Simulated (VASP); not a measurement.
# KTaO3: single point with PBEsol

The system is KTaO3.

```
K Ta O
1.0
     3.38755    0.00000    0.00000
     0.00000    3.98536    0.00000
     0.00000    0.00000    3.76616
K Ta O
1 1 3
Direct
  0.50000 0.50000 0.50000
  0.00000 0.00000 0.00000
  0.50000 0.00000 0.00000
  0.00000 0.50000 0.00000
  0.00000 0.00000 0.50000
```

This cell differs from its parent crystal: normal strain along x -0.1500, normal strain along z -0.0550.

```json
{
 "Program": "VASP 6.6.1",
 "Task": "single point",
 "Functional": "PBEsol",
 "Potentials or basis": "VASP PAW PBE potentials, release 64 (K_sv, Ta_sv_GW, O)",
 "Cutoff": "700 eV",
 "k mesh": "8 × 8 × 8",
 "Occupations": "gaussian, width 0.05 eV",
 "Spin": "no spin polarisation",
 "Dipole correction": "no",
 "Further INCAR settings": "ALGO = Normal; EDIFF = 1e-06; NBANDS = 28"
}
```

```json
{
  "Pressure": "87.9 GPa",
  "Band gap on the k mesh": "1.68 eV"
}
```

Stress tensor (GPa, compression positive):
```
177.18   0.00   0.00
  0.00  24.44   0.00
  0.00   0.00  62.17
```

Levels at points of the mesh, in eV from the valence-band top:
```
           k point  band 17  band 18  band 19  band 20  band 21  band 22  band 23  band 24
(0.00, 0.00, 0.00)    -1.30    -1.10    -0.87     0.00     1.68     2.02     2.09     6.49
(0.50, 0.00, 0.00)    -2.67    -2.57    -1.27    -1.13     2.25     7.54     7.81     7.81
(0.00, 0.50, 0.00)    -2.46    -2.36    -1.28    -0.11     2.24     4.84     4.86     8.44
(0.50, 0.50, 0.00)    -2.29    -2.05    -1.61    -0.91     5.03     7.75     8.54     9.43
(0.00, 0.00, 0.50)    -2.36    -1.94    -1.41    -0.10     2.26     5.69     5.70     7.47
(0.50, 0.00, 0.50)    -1.82    -1.57    -1.37    -0.82     5.86     7.74     8.11     8.95
(0.00, 0.50, 0.50)    -3.29    -3.04    -0.73    -0.24     4.92     5.72     6.69     9.47
(0.50, 0.50, 0.50)    -4.11    -0.68    -0.54    -0.51     7.22     8.01     8.64     8.91
```

It took 6.7 min on 1 thread of Intel(R) Xeon(R) Platinum 8375C CPU @ 2.90GHz (Ice Lake) (shared host), peak memory 0.39 GiB.

Caveat: the cell differs from its parent crystal (normal strain along x -0.1500, normal strain along z -0.0550); the stress differs along the axes, from 24 to 177 GPa; the PAW data sets were made with another functional, which shifts forces and pressure a little; spin-orbit coupling is left out, which moves the levels of the heavy elements. A k mesh can miss the band edges.
